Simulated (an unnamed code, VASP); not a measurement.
WSe3: VASP beside the unnamed code

Contents of INCAR:

```
SYSTEM = WSe3
ALGO = Normal ; EDIFF = 1E-6
EDIFFG = -0.04 ; ENCUT = 600
GGA = PE ; IBRION = 2
ISIF = 3 ; ISMEAR = 0
ISPIN = 2 ; LASPH = .True.
LCHARG = .False. ; LMAXMIX = 4
LORBIT = 11 ; LREAL = .False.
LWAVE = .False. ; MAGMOM = 0.21 0.01 0.01 0.03
NELM = 150 ; NSW = 90
PREC = Accurate ; SIGMA = 0.1
```

Contents of KPOINTS:

```
k-points
0
Gamma
  6 6 2
  0 0 0
```

The input POSCAR:

```
WSe3
1.0
    2.8508885893      0.0000000000      0.0000000000
   -1.4254442946      2.4689419417      0.0000000000
    0.0000000000      0.0000000000     11.9624042868
W Se
1 3
Direct
    0.0000000000      0.0000000000      0.5000000000
    1.0000000000      0.0000000000      0.7126632206
    0.0000000000      0.0000000000      0.2873367794
    1.0000000000      0.0000000000      0.0000000000
```

Input for the unnamed code:

```yaml
crystal:
  lattice:
    - [2.8508885893, 0.0, 0.0]
    - [-1.4254442946, 2.4689419417, 0.0]
    - [0.0, 0.0, 11.9624042868]
  atoms:
    - { symbol: W, position: [0.0, 0.0, 0.5] }
    - { symbol: Se, position: [1.0, 0.0, 0.7126632206] }
    - { symbol: Se, position: [0.0, 0.0, 0.2873367794] }
    - { symbol: Se, position: [1.0, 0.0, 0.0] }
basis:
  ecutwfc: 420
kpoints:
  mp_grid: { grid: [6, 6, 2] }
hamiltonian:
  xc: pbe
scf:
  occupations: { method: gaussian, width: 0.1 }
  lower_state_search: "off"
output:
  forces: true
  stress: true
  eigenvalues: true
  populations: true
magnetization:
  spin_polarized: true
relax:
  adjacent_minimum: "off"
  f_tol: 0.04
  max_steps: 70
  cell: { stress_tol: 0.4 }
```

Alike in both runs: task relaxation of cell and atoms; functional PBE; k mesh 6 × 6 × 2; occupations gaussian, width 0.1 eV; collinear spin.

```csv
,VASP,unnamed code
version,VASP 6.6.1,unnamed code
potentials or method,"VASP PAW PBE potentials, release 64 (W_sv, Se)","scalar-relativistic, plane waves, PAW"
plane-wave cutoff (eV),600,420
valence electrons in the cell,32,62
```

The unnamed code gave:

| Property | Result |
| --- | --- |
| gap on the k mesh at the Fermi level, each at its own relaxed structure (eV) | none |
| net moment per atom (μB) | 0.11 |
| size of the moment on the site where the two differ most (μB) | 0.19 |
| relaxed volume (Å³/atom) | 21.49 |
| relaxed length of the cell vector where the two differ most in proportion (Å) | 12.260 |

Q: Estimate VASP's values.

A: gap on the k mesh at the Fermi level, each at its own relaxed structure (eV): none; net moment per atom (μB): 0.12; size of the moment on the site where the two differ most (μB): 0.28; relaxed volume (Å³/atom): 21.40; relaxed length of the cell vector where the two differ most in proportion (Å): 12.173.

Site moments also hang on the region over which each program counts them. A gap of «none» marks a metal or a gap that the smearing closes. VASP's potentials hold 32 valence electrons a cell and the unnamed code's 62, so a difference there can come from the potentials and not from the codes. The unnamed code's warnings: no starting moments.

The k mesh is coarse, so the values compare programs but aren't converged. Spin-orbit coupling is off throughout.

Cost of the runs:

|  | VASP | unnamed code |
| --- | --- | --- |
| wall time | not given | 27 s |
| run on | 1 core | 1 thread |
| processor | AMD EPYC 9R45 (Zen 5) | Arm Neoverse V2 |
| launch command | `mpirun -np 1 vasp_std > vasp.out` | `dft run input.yaml --threads 1 --pin off --max-ram 2560MiB --backend cpu --events-out ev --progress --plain --runs-dir out` |

Each time is that of a single run on a host shared with other jobs, which can slow it. The unnamed code's time covers its whole relaxation, of 4 steps. The unnamed code was a development build. These times show the scale of the cost.
